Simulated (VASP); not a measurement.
# K2FeO3 (P6/mmm) in VASP: further runs

K2FeO3 is run at these levels: PBE; tasks: single point, relaxation of cell and atoms.

All numbers are computed with VASP 6.6.1; they aren't measurements. Logs are shortened: lines on timing, memory, paths and dates and some standing lists are left out, and cuts for length are marked.

## (1) The cell of the first run

Symmetry: P6/mmm, No. 191, hexagonal system. The conventional cell has a = 5.987 Å, b = 5.987 Å, c = 3.472 Å, α = 90.00°, β = 90.00°, γ = 120.00°. Within 3.2 Å of K (site symmetry -6m2) lie 6 O at 2.45 Å. Fe (site symmetry 6/mmm) has 6 K at 3.46 Å and 12 O at 3.46 Å and 2 Fe at 3.47 Å within 4.5 Å. Within 3.2 Å of O (site symmetry mmm) lie 4 K at 2.45 Å and 4 O at 2.99 Å.

The cell was generated, and may not be a known phase.

## (2) Single point, PBE, collinear spin, ferromagnetic start

Input file INCAR:

```
  PREC = Accurate
  ENCUT = 600
  EDIFF = 1E-6
  ISMEAR = 0
  SIGMA = 0.1
  LREAL = F
  LASPH = T
  NELM = 200
  ALGO = Normal
  ISIF = 2
  LWAVE = F
  LCHARG = F
  ISPIN = 2
  MAGMOM = 0 0 4 0 0 0
  LORBIT = 11
  LMAXMIX = 4
  GGA = PE
  NBANDS = 35
  GGA_COMPAT = F
```

Input file KPOINTS:

```
regular mesh
0
Gamma
  3 3 6
```

Input file POSCAR:

```
K2FeO3
1.0
    5.9874734300      0.0000000000      0.0000000000
   -2.9937367100      5.1853040900      0.0000000000
    0.0000000000      0.0000000000      3.4724283600
K Fe O
2 1 3
Direct
    0.6666666700      0.3333333300      0.5000000000
    0.3333333300      0.6666666700      0.5000000000
    0.0000000000      0.0000000000      0.5000000000
    0.0000000000      0.5000000000      0.0000000000
    0.5000000000      0.5000000000      0.0000000000
    0.5000000000      0.0000000000      0.0000000000
```

Potentials or basis: VASP PAW PBE potentials, release 64 (K_sv, Fe, O).

On the command line:

```bash
> cat potpaw_PBE.64/K_sv/POTCAR potpaw_PBE.64/Fe/POTCAR potpaw_PBE.64/O/POTCAR > POTCAR
> mpirun -np 1 vasp_std > vasp.out
```

OUTCAR:

```text
PREC = Accurate
   ENCUT = 600
   EDIFF = 1E-6
   ISMEAR = 0
   LREAL = F
   LASPH = T
   NELM = 200
   ISIF = 2
   ISPIN = 2
   LORBIT = 11
   GGA = PE

 ion  position               nearest neighbor table
   1  0.667  0.333  0.500-   6 2.45   6 2.45   4 2.45   4 2.45   5 2.45   5 2.45   2 3.46   3 3.46
                             2 3.46   3 3.46   3 3.46   2 3.46
   2  0.333  0.667  0.500-   6 2.45   6 2.45   4 2.45   4 2.45   5 2.45   5 2.45   1 3.46   3 3.46
                             1 3.46   3 3.46   3 3.46   1 3.46
   3  0.000  0.000  0.500-   1 3.46   2 3.46   2 3.46   1 3.46   1 3.46   2 3.46
   4  0.000  0.500  0.000-   1 2.45   2 2.45   1 2.45   2 2.45
   5  0.500  0.500  0.000-   1 2.45   2 2.45   1 2.45   2 2.45
   6  0.500  0.000  0.000-   1 2.45   2 2.45   1 2.45   2 2.45

  LATTYP: Found a hexagonal cell.
 ALAT       =     5.9874734300
 C/A-ratio  =     0.5799488550

  Lattice vectors:

 A1 = (   5.9874734300,   0.0000000000,   0.0000000000)
 A2 = (  -2.9937367100,   5.1853040900,   0.0000000000)
 A3 = (   0.0000000000,   0.0000000000,   3.4724283600)

Analysis of symmetry for initial positions (statically):
=====================================================================
 Subroutine PRICEL returns:
 Original cell was already a primitive cell.

 Routine SETGRP: Setting up the symmetry group for a
 hexagonal supercell.

 Subroutine GETGRP returns: Found 24 space group operations
 (whereof 24 operations were pure point group operations)
 out of a pool of 24 trial point group operations.

The static configuration has the point symmetry D_6h.

Analysis of symmetry for dynamics (positions and initial velocities):
=====================================================================
 Subroutine PRICEL returns:
 Original cell was already a primitive cell.

 Routine SETGRP: Setting up the symmetry group for a
 hexagonal supercell.

 Subroutine GETGRP returns: Found 24 space group operations
 (whereof 24 operations were pure point group operations)
 out of a pool of 24 trial point group operations.

The dynamic configuration has the point symmetry D_6h.

Analysis of structural, dynamic, and magnetic symmetry:
=====================================================================
 Subroutine PRICEL returns:
 Original cell was already a primitive cell.

 Routine SETGRP: Setting up the symmetry group for a
 hexagonal supercell.

 Subroutine GETGRP returns: Found 24 space group operations
 (whereof 24 operations were pure point group operations)
 out of a pool of 24 trial point group operations.

The overall configuration has the point symmetry D_6h.

 Subroutine INISYM returns: Found 24 space group operations
 (whereof 24 operations are pure point group operations),
 and found     1 'primitive' translations

----------------------------------------------------------------------------------------

                                     Primitive cell

  volume of cell :     107.8080

  direct lattice vectors                    reciprocal lattice vectors
     5.987473430  0.000000000  0.000000000     0.167015355  0.096426360  0.000000000
    -2.993736710  5.185304090  0.000000000     0.000000000  0.192852720  0.000000000
     0.000000000  0.000000000  3.472428360     0.000000000  0.000000000  0.287982903

  length of vectors
     5.987473430  5.987473423  3.472428360     0.192852720  0.192852720  0.287982903

  position of ions in fractional coordinates (direct lattice)
     0.666666670  0.333333330  0.500000000
     0.333333330  0.666666670  0.500000000
     0.000000000  0.000000000  0.500000000
     0.000000000  0.500000000  0.000000000
     0.500000000  0.500000000  0.000000000
     0.500000000  0.000000000  0.000000000

  ion indices of the primitive-cell ions
   primitive index   ion index
                 1           1
                 2           2
                 3           3
                 4           4
                 5           5
                 6           6

[... 32 lines left out ...]
  0.333333  0.000000  0.166667     12.000000
  0.333333  0.333333  0.166667      4.000000
  0.000000  0.000000  0.333333      2.000000
  0.333333  0.000000  0.333333     12.000000
  0.333333  0.333333  0.333333      4.000000
  0.000000  0.000000  0.500000      1.000000
  0.333333  0.000000  0.500000      6.000000
  0.333333  0.333333  0.500000      2.000000
   k-points           NKPTS =     12   k-points in BZ     NKDIM =     12   number of bands    NBANDS=     35
   number of dos      NEDOS =    301   number of ions     NIONS =      6
   total plane-waves  NPLWV =  64512
   dimension x,y,z NGX =    48 NGY =   48 NGZ =   28
   dimension x,y,z NGXF=    96 NGYF=   96 NGZF=   56
   ions per type =               2   1   3
   NGX,Y,Z   is equivalent  to a cutoff of  13.33, 13.33, 13.41 a.u.
   NGXF,Y,Z  is equivalent  to a cutoff of  26.65, 26.65, 26.81 a.u.
 SYSTEM =  unknown system
   PREC   = accura    normal or accurate (medium, high low for compatibility)
   ISTART =      0    job   : 0-new  1-cont  2-samecut
   ICHARG =      2    charge: 1-file 2-atom 10-const
   ISPIN  =      2    spin polarized calculation?
   LNONCOLLINEAR =      F non collinear calculations
   LSORBIT =      F    spin-orbit coupling
   LASPH  =      T    aspherical Exc in radial PAW
   ENCUT  =  600.0 eV  44.10 Ry    6.64 a.u.  11.96 11.96  6.94*2*pi/ulx,y,z
   NELM   =    200;   NELMIN=  2; NELMDL= -5     # of ELM steps
   EDIFF  = 0.1E-05   stopping-criterion for ELM
   LREAL  =      F    real-space projection
   EDIFFG = 0.1E-04   stopping-criterion for IOM
   NSW    =      0    number of steps for IOM
   IBRION =     -1    ionic relax: 0-MD 1-quasi-New 2-CG
   NFREE  =      0    steps in history (QN), initial steepest desc. (CG)
   ISIF   =      2    stress and relaxation
   ISYM   =      2    0-nonsym 1-usesym 2-fastsym
   POTIM  = 0.5000    time-step for ionic-motion
   TEBEG  =    0.0;   TEEND  =   0.0 temperature during run
   PSTRESS=    0.0 pullay stress
   NELECT =      44.0000    total number of electrons
   NUPDOWN=      -1.0000    fix difference up-down
   EMIN   =  10.00;   EMAX   =-10.00  energy-range for DOS
   EFERMI =   0.00;   METHOD = LEGACY
   ISMEAR =     0;   SIGMA  =   0.10  broadening in eV -4-tet -1-fermi 0-gaus
   EFERMI_NEDOS =   21; number of points for ismear=-14 and -15
   IALGO  =     38    algorithm
   IMIX   =      4    mixing-type and parameters
     AMIX     =   0.40;   BMIX     =  1.00
     AMIX_MAG =   1.60;   BMIX_MAG =  1.00
  volume/ion in A,a.u.               =      17.97       121.25
  Fermi-wavevector in a.u.,A,eV,Ry     =   1.214345  2.294779 20.063604  1.474633
  Thomas-Fermi vector in A             =   2.349768
   LORBIT       =     11    0 simple, 1 ext, 2 COOP (PROOUT), +10 PAW based schemes
   GGA     = PE    functional components
   LHFCALC =     F    Hartree Fock is set to
   AEXX    =    0.0000 exact exchange contribution
   IVDW    =     0    specifies the selected vdW correction
   LEPSILON=     F    determine dielectric tensor
   LRPA    =     F    only Hartree local field effects (RPA)
 spin polarized calculation
 Gauss-broadening in eV      SIGMA  =   0.10
  energy-cutoff  :      600.00
  volume of cell :      107.81
 maximum number of plane-waves:      3638
 NGX is ok and might be reduce to    48
   NGX = 23   NGY = 23   NGZ = 13

 number of electron      43.9999994 magnetization       1.0170811

 Free energy of the ion-electron system (eV)
  ---------------------------------------------------
  ext. energy  EPLUGINS =         0.00000000
  ---------------------------------------------------
  free energy    TOTEN  =       -21.43484988 eV

  energy without entropy =      -21.37395271  energy(sigma->0) =      -21.40440130

 E-fermi :  -0.1592     XC(G=0):  -9.0641

 val. band max:       -0.1678918125   @ k =   0.0000   0.0000   0.0000
 cond. band min:      -0.1501872492   @ k =   0.3333   0.0000   0.1667
 fundamental gap:      0.0177045633
 Fermi energy:        -0.1591537592

 spin component 1

 k-point     1 :       0.0000    0.0000    0.0000
  band No.  band energies     occupation
      1     -27.3125      1.00000
      2     -27.1677      1.00000
      3     -15.4856      1.00000
      4     -15.4856      1.00000
      5     -15.3284      1.00000
      6     -10.8053      1.00000
[... 433 lines left out ...]
     33       9.3498      0.00000
     34      10.1940      0.00000
 Fermi energy:        -0.1591537592

 spin component 2

 k-point     1 :       0.0000    0.0000    0.0000
  band No.  band energies     occupation
      1     -27.3703      1.00000
      2     -27.2164      1.00000
      3     -16.8092      1.00000
      4     -16.8092      1.00000
      5     -16.7273      1.00000
      6     -10.8664      1.00000
[... 433 lines left out ...]
     33       9.6092      0.00000
     34      10.3133      0.00000
 [bands above 34 left out]

------------------------ aborting loop because EDIFF is reached ----------------------------------------

  FORCE on cell =-STRESS in cart. coord.  units (eV):
  Direction    XX          YY          ZZ          XY          YZ          ZX
  --------------------------------------------------------------------------------------
  -------------------------------------------------------------------------------------
  Total        3.1368369      3.1368369      5.4776688      0.0000000      0.0000000      0.0000000
  in kB       46.6177595     46.6177595     81.4057778      0.0000000      0.0000000      0.0000000
  external PRESSURE =      58.2137656 kB  Pullay stress =       0.0000000 kB

 VOLUME and BASIS-vectors are now :
 -----------------------------------------------------------------------------
  energy-cutoff  :      600.00
  volume of cell :      107.81
      direct lattice vectors                 reciprocal lattice vectors
     5.987473430  0.000000000  0.000000000     0.167015355  0.096426360  0.000000000
    -2.993736710  5.185304090  0.000000000     0.000000000  0.192852720  0.000000000
     0.000000000  0.000000000  3.472428360     0.000000000  0.000000000  0.287982903

 POSITION                                       TOTAL-FORCE (eV/Angst)
 -----------------------------------------------------------------------------------
      2.99374      1.72843      1.73621         0.000000      0.000000      0.000000
     -0.00000      3.45687      1.73621        -0.000000      0.000000     -0.000000
      0.00000      0.00000      1.73621         0.000000      0.000000      0.000000
     -1.49687      2.59265      0.00000         0.000000      0.000000      0.000000
      1.49687      2.59265      0.00000         0.000000      0.000000      0.000000
      2.99374      0.00000      0.00000         0.000000      0.000000      0.000000
 -----------------------------------------------------------------------------------
    total drift:                               -0.000000      0.000000      0.000000

  FREE ENERGIE OF THE ION-ELECTRON SYSTEM (eV)
  ---------------------------------------------------
  free  energy   TOTEN  =       -21.4348498832 eV

  energy  without entropy=      -21.3739527108  energy(sigma->0) =      -21.40440130

 total charge

# of ion       s       p       d       tot
------------------------------------------
    1        1.980   5.605   0.086   7.671
    2        1.980   5.605   0.086   7.671
    3        0.233   0.046   6.085   6.364
    4        1.595   3.193   0.000   4.788
    5        1.595   3.193   0.000   4.788
    6        1.595   3.193   0.000   4.788
--------------------------------------------------
tot          8.980  20.834   6.258  36.072

 magnetization (x)

# of ion       s       p       d       tot
------------------------------------------
    1        0.003  -0.032  -0.003  -0.032
    2        0.003  -0.032  -0.003  -0.032
    3        0.101   0.014   3.320   3.436
    4       -0.008  -0.708   0.000  -0.716
    5       -0.008  -0.708   0.000  -0.716
    6       -0.008  -0.708   0.000  -0.716
--------------------------------------------------
tot          0.084  -2.176   3.315   1.223
```

Wall time 5.8 min (1 thread of Oxide Virtual Turin-like, shared host); peak memory 0.3 GiB.

What came out:

```
Free energy                                           : -21.4348 eV
Pressure                                              : 5.8 GPa
Net moment                                            : 1.02 μB per cell
Site moments                                          : K -0.03; Fe +3.44; O -0.72 μB
Valence electrons inside the program's atomic spheres : K 7.67; Fe 6.36; O 4.79
```

Stress tensor (GPa, compression positive):
```
4.66 0.00 0.00
0.00 4.66 0.00
0.00 0.00 8.14
```

Levels at points of the mesh, in eV from the Fermi level:
Spin up:
| k point | band 19 | band 20 | band 21 | band 22 | band 23 | band 24 | band 25 | band 26 |
| --- | --- | --- | --- | --- | --- | --- | --- | --- |
| (0.00, 0.00, 0.00) | -1.48 | -1.46 | -0.58 | -0.58 | 0.13 | 0.14 | 0.97 | 0.97 |
| (0.00, 0.00, 0.50) | -1.20 | -0.32 | -0.32 | 0.13 | 0.26 | 0.64 | 0.64 | 1.70 |
Spin down:
```csv
k point,band 18,band 19,band 20,band 21,band 22,band 23,band 24,band 25
"(0.00, 0.00, 0.00)",-1.33,-1.11,-0.77,-0.61,-0.15,-0.01,-0.01,0.93
"(0.00, 0.00, 0.50)",-1.06,-1.06,-0.67,-0.03,0.09,0.09,0.79,0.79
```

Caveat: the k points lie up to 0.40 Å⁻¹ apart; a cell with one magnetic atom can't hold antiferromagnetic order, which such compounds often take; semilocal functionals often make such compounds metallic where correlation or magnetic order opens a gap, which also shifts bond lengths. With open d or f shells a metallic result of PBE can be an artefact of self-interaction; +U or a hybrid may open a gap.

## (3) Single point, PBE, collinear spin, ferromagnetic start

This run uses another cell than the first one, of 20.75 Å³/atom.

Input file INCAR:

```
PREC = Accurate
ENCUT = 600
EDIFF = 1E-6
ISMEAR = 0
SIGMA = 0.1
LREAL = False
LASPH = True
NELM = 200
ALGO = Normal
ISIF = 2
LWAVE = False
LCHARG = False
ISPIN = 2
MAGMOM = 0 0 4 0 0 0
LORBIT = 11
LMAXMIX = 4
GGA = PE
NBANDS = 35
GGA_COMPAT = False
```

KPOINTS is that of step 2.

Input file POSCAR:

```
K2FeO3
1.0
    6.1718261348     -0.0000000030      0.0000000000
   -3.0859130648      5.3449582219      0.0000000000
    0.0000000000      0.0000000000      3.7733343593
K Fe O
2 1 3
Direct
    0.6666666667      0.3333333333      0.5000000000
    0.3333333333      0.6666666667      0.5000000000
    0.0000000000      0.0000000000      0.5000000000
    0.0000000000      0.5000000000      0.0000000000
    0.5000000000      0.5000000000      0.0000000000
    0.5000000000      0.0000000000      0.0000000000
```

Potentials or basis: VASP PAW PBE potentials, release 64 (K_sv, Fe, O).

On the command line:

```bash
> cat potpaw_PBE.64/K_sv/POTCAR potpaw_PBE.64/Fe/POTCAR potpaw_PBE.64/O/POTCAR > POTCAR
> mpirun -np 1 vasp_std > vasp.out
```

It took 6.3 min on 1 thread of Oxide Virtual Turin-like, shared host; peak memory 0.34 GiB.

The run converged. Its results:

- Free energy: -21.8159 eV
- Pressure: 0.4 GPa
- Net moment: 0.80 μB per cell
- Site moments: K -0.00; Fe +3.41; O -0.81 μB
- Valence electrons inside the program's atomic spheres: K 7.63; Fe 6.40; O 4.75

Stress tensor (GPa, compression positive):
```
0.23 0.00 0.00
0.00 0.23 0.00
0.00 0.00 0.60
```

Levels at points of the mesh, in eV from the Fermi level:
Spin up:
```csv
k point,band 18,band 19,band 20,band 21,band 22,band 23,band 24,band 25,band 26,band 27
"(0.00, 0.00, 0.00)",-1.40,-1.13,-1.13,-0.61,-0.61,-0.20,0.40,0.80,0.80,4.54
"(0.00, 0.00, 0.50)",-0.89,-0.89,-0.46,-0.46,-0.37,0.47,0.66,0.66,0.98,2.35
```
Spin down:
```
           k point  band 19  band 20  band 21  band 22  band 23  band 24
(0.00, 0.00, 0.00)    -1.30    -0.88    -0.84    -0.22     0.01     0.01
(0.00, 0.00, 0.50)    -1.16    -1.16    -0.12     0.08     0.08     0.80
```

Caveat: the k points lie up to 0.39 Å⁻¹ apart; a cell with one magnetic atom can't hold antiferromagnetic order, which such compounds often take; semilocal functionals often make such compounds metallic where correlation or magnetic order opens a gap, which also shifts bond lengths.

(Continued in part 2 of 2.)
